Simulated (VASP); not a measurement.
# Sn (Immm) in VASP: single point with r2SCAN

Aim: the single point of Sn with r2SCAN.

Program: VASP 6.6.1. These are calculated values, not measurements. Logs are shortened: lines on timing, memory, paths and dates and some standing lists are left out, and cuts for length are marked.

### Step 1. The cell of the first run

Symmetry: Immm, No. 71, orthorhombic system. The conventional cell has a = 3.453 Å, b = 3.551 Å, c = 4.677 Å, α = 90.00°, β = 90.00°, γ = 90.00°. Within 4.7 Å of Sn (site symmetry mmm) lie 14 Sn at 3.41 to 4.68 Å.

### Step 2. Single point, r2SCAN

POSCAR

```
Sn
1.0
   -1.7265390000      1.7755470000      2.3383420000
    1.7265390000     -1.7755470000      2.3383420000
    1.7265390000      1.7755470000     -2.3383420000
Sn
1
Direct
    0.0000000000      0.0000000000      0.0000000000
```

INCAR.step1

```
PREC = Accurate
ENCUT = 550
ISMEAR = 1
SIGMA = 0.2
LREAL = F
LASPH = T
NELM = 120
NBANDS = 13
GGA = PE
ALGO = Normal
EDIFF = 1E-5
LWAVE = T
LCHARG = F
GGA_COMPAT = F
```

INCAR.step2

```
PREC = Accurate
ENCUT = 550
EDIFF = 1E-6
ISMEAR = 1
SIGMA = 0.2
LREAL = F
LASPH = T
NELM = 120
ALGO = Normal
ISIF = 2
LWAVE = F
LCHARG = F
METAGGA = R2SCAN
LMIXTAU = T
NBANDS = 13
ISTART = 1
GGA_COMPAT = F
```

KPOINTS

```
regular mesh
0
Gamma
  5 5 5
```

Potentials or basis: VASP PAW PBE potentials, release 64 (Sn_d).

Launch:

```bash
cat potpaw_PBE.64/Sn_d/POTCAR > POTCAR
cp INCAR.step1 INCAR
mpirun -np 1 vasp_std > vasp.out
cp INCAR.step2 INCAR
mpirun -np 1 vasp_std > vasp.out
```

OUTCAR:

```text
PREC = Accurate
   ENCUT = 550
   EDIFF = 1E-6
   ISMEAR = 1
   LREAL = F
   LASPH = T
   NELM = 120
   ISIF = 2
   METAGGA = R2SCAN
   ISTART = 1

 ion  position               nearest neighbor table
   1  0.000  0.000  0.000-

  LATTYP: Found a body centered orthorhombic cell.
 ALAT       =     3.4530780000
 B/A-ratio  =     1.0283851103
 C/A-ratio  =     1.3543522620

  Lattice vectors:

 A1 = (  -1.7265390000,   1.7755470000,   2.3383420000)
 A2 = (   1.7265390000,  -1.7755470000,   2.3383420000)
 A3 = (   1.7265390000,   1.7755470000,  -2.3383420000)

Analysis of symmetry for initial positions (statically):
=====================================================================
 Subroutine PRICEL returns:
 Original cell was already a primitive cell.

 Routine SETGRP: Setting up the symmetry group for a
 body centered orthorhombic supercell.

 Subroutine GETGRP returns: Found  8 space group operations
 (whereof  8 operations were pure point group operations)
 out of a pool of  8 trial point group operations.

The static configuration has the point symmetry D_2h.

Analysis of symmetry for dynamics (positions and initial velocities):
=====================================================================
 Subroutine PRICEL returns:
 Original cell was already a primitive cell.

 Routine SETGRP: Setting up the symmetry group for a
 body centered orthorhombic supercell.

 Subroutine GETGRP returns: Found  8 space group operations
 (whereof  8 operations were pure point group operations)
 out of a pool of  8 trial point group operations.

The dynamic configuration has the point symmetry D_2h.

 Subroutine INISYM returns: Found  8 space group operations
 (whereof  8 operations are pure point group operations),
 and found     1 'primitive' translations

----------------------------------------------------------------------------------------

                                     Primitive cell

  volume of cell :      28.6732

  direct lattice vectors                    reciprocal lattice vectors
    -1.726539000  1.775547000  2.338342000     0.000000000  0.281603359  0.213826720
     1.726539000 -1.775547000  2.338342000     0.289596702  0.000000000  0.213826720
     1.726539000  1.775547000 -2.338342000     0.289596702  0.281603359  0.000000000

  length of vectors
     3.406075069  3.406075069  3.406075069     0.353584952  0.359983494  0.403938983

  position of ions in fractional coordinates (direct lattice)
     0.000000000  0.000000000  0.000000000

  ion indices of the primitive-cell ions
   primitive index   ion index
                 1           1

----------------------------------------------------------------------------------------

 KPOINTS: regular mesh

Automatic generation of k-mesh.
 Grid dimensions read from file:
 generate k-points for:    5    5    5

 Generating k-lattice:

  Cartesian coordinates                     Fractional coordinates (reciprocal lattice)
     0.000000000  0.056320672  0.042765344     0.200000000  0.000000000 -0.000000000
     0.057919340  0.000000000  0.042765344     0.000000000  0.200000000  0.000000000
     0.057919340  0.056320672  0.000000000    -0.000000000  0.000000000  0.200000000

  Length of vectors
     0.070716990  0.071996699  0.080787797

  Shift w.r.t. Gamma in fractional coordinates (k-lattice)
     0.000000000  0.000000000  0.000000000

 Subroutine IBZKPT returns following result:
 ===========================================

 Found     27 irreducible k-points:

 Following reciprocal coordinates:
            Coordinates               Weight
  0.000000  0.000000  0.000000      1.000000
  0.200000  0.000000 -0.000000      4.000000
  0.400000  0.000000  0.000000      4.000000
  0.000000  0.200000 -0.000000      4.000000
  0.200000  0.200000 -0.000000      8.000000
  0.400000  0.200000  0.000000      8.000000
[... 16 lines left out ...]
 -0.400000 -0.200000  0.200000      4.000000
 -0.200000 -0.200000  0.200000      2.000000
 [... further k-points ...]
   k-points           NKPTS =     27   k-points in BZ     NKDIM =     27   number of bands    NBANDS=     13
   number of dos      NEDOS =    301   number of ions     NIONS =      1
   total plane-waves  NPLWV =  21952
   dimension x,y,z NGX =    28 NGY =   28 NGZ =   28
   dimension x,y,z NGXF=    56 NGYF=   56 NGZF=   56
   ions per type =               1
   NGX,Y,Z   is equivalent  to a cutoff of  13.67, 13.67, 13.67 a.u.
   NGXF,Y,Z  is equivalent  to a cutoff of  27.33, 27.33, 27.33 a.u.
 SYSTEM =  unknown system
   PREC   = accura    normal or accurate (medium, high low for compatibility)
   ISTART =      1    job   : 0-new  1-cont  2-samecut
   ICHARG =      0    charge: 1-file 2-atom 10-const
   ISPIN  =      1    spin polarized calculation?
   LNONCOLLINEAR =      F non collinear calculations
   LSORBIT =      F    spin-orbit coupling
   LASPH  =      T    aspherical Exc in radial PAW
   ENCUT  =  550.0 eV  40.42 Ry    6.36 a.u.   6.51  6.51  6.51*2*pi/ulx,y,z
   NELM   =    120;   NELMIN=  2; NELMDL=  0     # of ELM steps
   EDIFF  = 0.1E-05   stopping-criterion for ELM
   LREAL  =      F    real-space projection
[... 7 lines left out ...]
   TEBEG  =    0.0;   TEEND  =   0.0 temperature during run
   PSTRESS=    0.0 pullay stress
   NELECT =      14.0000    total number of electrons
   NUPDOWN=      -1.0000    fix difference up-down
   EMIN   =  10.00;   EMAX   =-10.00  energy-range for DOS
   EFERMI =   0.00;   METHOD = LEGACY
   ISMEAR =     1;   SIGMA  =   0.20  broadening in eV -4-tet -1-fermi 0-gaus
   EFERMI_NEDOS =   21; number of points for ismear=-14 and -15
   IALGO  =     38    algorithm
   IMIX   =      4    mixing-type and parameters
     AMIX     =   0.40;   BMIX     =  1.00
     AMIX_MAG =   1.60;   BMIX_MAG =  1.00
  volume/ion in A,a.u.               =      28.67       193.50
  Fermi-wavevector in a.u.,A,eV,Ry     =   1.289116  2.436076 22.610433  1.661820
  Thomas-Fermi vector in A             =   2.421028
   LORBIT       =      0    0 simple, 1 ext, 2 COOP (PROOUT), +10 PAW based schemes
   METAGGA = R2SCAN    functional components
   LHFCALC =     F    Hartree Fock is set to
   AEXX    =    0.0000 exact exchange contribution
   IVDW    =     0    specifies the selected vdW correction
   LEPSILON=     F    determine dielectric tensor
   LRPA    =     F    only Hartree local field effects (RPA)
 non-spin polarized calculation
 Methfessel and Paxton  Order N= 1 SIGMA  =   0.20
  energy-cutoff  :      550.00
  volume of cell :       28.67
 maximum number of plane-waves:       857
 NGX is ok and might be reduce to    28

 number of electron      13.9999998 magnetization

 Free energy of the ion-electron system (eV)
  ---------------------------------------------------
  ext. energy  EPLUGINS =         0.00000000
  ---------------------------------------------------
  free energy    TOTEN  =       -24.47755679 eV

  energy without entropy =      -24.47842113  energy(sigma->0) =      -24.47784490

 E-fermi :   6.8747     XC(G=0): -10.9886

 val. band max:        6.8043572086   @ k =   0.2000   0.2000   0.2000
 cond. band min:       6.9523181812   @ k =   0.4000  -0.4000   0.2000
 fundamental gap:      0.1479609726
 Fermi energy:         6.8747280923

 k-point     1 :       0.0000    0.0000    0.0000
  band No.  band energies     occupation
      1     -14.8173      2.00000
      2     -14.8005      2.00000
      3     -14.7531      2.00000
      4     -14.7229      2.00000
      5     -14.7166      2.00000
      6      -3.8739      2.00000
      7      14.9263      0.00000
      8      15.0601      0.00000
      9      15.5145      0.00000
     10      18.7642      0.00000
     11      19.0758      0.00000
     12      19.6977      0.00000
     13      19.7833      0.00000

 k-point     2 :       0.2000    0.0000   -0.0000
  band No.  band energies     occupation
      1     -14.8021      2.00000
      2     -14.7820      2.00000
      3     -14.7560      2.00000
      4     -14.7094      2.00000
      5     -14.7072      2.00000
      6      -3.0551      2.00000
      7       9.8299     -0.00000
      8      14.3392      0.00000
      9      14.4406      0.00000
     10      17.6775      0.00000
     11      20.0284      0.00000
     12      20.2022      0.00000
     13      21.3467      0.00000

 k-point     3 :       0.4000    0.0000    0.0000
  band No.  band energies     occupation
      1     -14.7912      2.00000
      2     -14.7861      2.00000
      3     -14.7760      2.00000
      4     -14.6714      2.00000
      5     -14.6466      2.00000
      6      -0.6939      2.00000
      7       4.2420      2.00000
      8      13.1626      0.00000
      9      13.8747      0.00000
     10      17.6553      0.00000
     11      18.3928      0.00000
     12      18.5543      0.00000
     13      19.6935      0.00000
[... 305 lines left out ...]
 k-point    23 :      -0.4000   -0.2000    0.2000
  band No.  band energies     occupation
      1     -14.8001      2.00000
      2     -14.7721      2.00000
      3     -14.7321      2.00000
      4     -14.7054      2.00000
      5     -14.6443      2.00000
      6      -0.6950      2.00000
      7       6.2021      2.00002
      8      11.1519      0.00000
      9      11.1824      0.00000
     10      15.0288      0.00000
     11      17.5972      0.00000
     12      22.0542      0.00000
     13      22.6161      0.00000

 k-point    24 :      -0.2000   -0.2000    0.2000
  band No.  band energies     occupation
      1     -14.7849      2.00000
      2     -14.7562      2.00000
      3     -14.7508      2.00000
      4     -14.7441      2.00000
      5     -14.6945      2.00000
      6      -2.6743      2.00000
      7      11.6149      0.00000
      8      12.0421      0.00000
      9      12.2717      0.00000
     10      15.2371      0.00000
     11      17.6275      0.00000
     12      23.6069      0.00000
     13      23.8847      0.00000

 [... further k-points ...]

------------------------ aborting loop because EDIFF is reached ----------------------------------------

  FORCE on cell =-STRESS in cart. coord.  units (eV):
  Direction    XX          YY          ZZ          XY          YZ          ZX
  --------------------------------------------------------------------------------------
  -------------------------------------------------------------------------------------
  Total       -0.0151869     -0.5758866     -0.4820357     -0.0000000      0.0000000      0.0000000
  in kB       -0.8486015    -32.1788824    -26.9347675     -0.0000000      0.0000000      0.0000000
  external PRESSURE =     -19.9874171 kB  Pullay stress =       0.0000000 kB

 VOLUME and BASIS-vectors are now :
 -----------------------------------------------------------------------------
  energy-cutoff  :      550.00
  volume of cell :       28.67
      direct lattice vectors                 reciprocal lattice vectors
    -1.726539000  1.775547000  2.338342000     0.000000000  0.281603359  0.213826720
     1.726539000 -1.775547000  2.338342000     0.289596702  0.000000000  0.213826720
     1.726539000  1.775547000 -2.338342000     0.289596702  0.281603359  0.000000000

 POSITION                                       TOTAL-FORCE (eV/Angst)
 -----------------------------------------------------------------------------------
      0.00000      0.00000      0.00000         0.000000      0.000000      0.000000
 -----------------------------------------------------------------------------------
    total drift:                               -0.000000     -0.000000     -0.000000

  FREE ENERGIE OF THE ION-ELECTRON SYSTEM (eV)
  ---------------------------------------------------
  free  energy   TOTEN  =       -24.4775567874 eV

  energy  without entropy=      -24.4784211316  energy(sigma->0) =      -24.47784490
```

Run time: 45 s. Hardware: 1 thread of Intel Xeon 8481C, shared host; peak memory 0.16 GiB.

Results:

| Item | Value |
| --- | --- |
| Free energy | -24.4776 eV |
| Pressure | -2.0 GPa |
| Band gap on the k mesh | zero (bands 7 and 8 overlap by 8.58 eV) |

Levels at points of the mesh, in eV from the Fermi level:
| k point | band 4 | band 5 | band 6 | band 7 | band 8 | band 9 | band 10 | band 11 |
| --- | --- | --- | --- | --- | --- | --- | --- | --- |
| (0.00, 0.00, 0.00) | -21.60 | -21.59 | -10.75 | 8.05 | 8.19 | 8.64 | 11.89 | 12.20 |

Caveat: the k points lie up to 0.45 Å⁻¹ apart, too coarse for converged energies and pressures of a metal; the PAW data sets were made with another functional, which shifts forces and pressure a little; spin-orbit coupling is left out, which moves the levels of the heavy elements.

The gap in the log of VASP goes by the Fermi energy; the results here count the filled bands.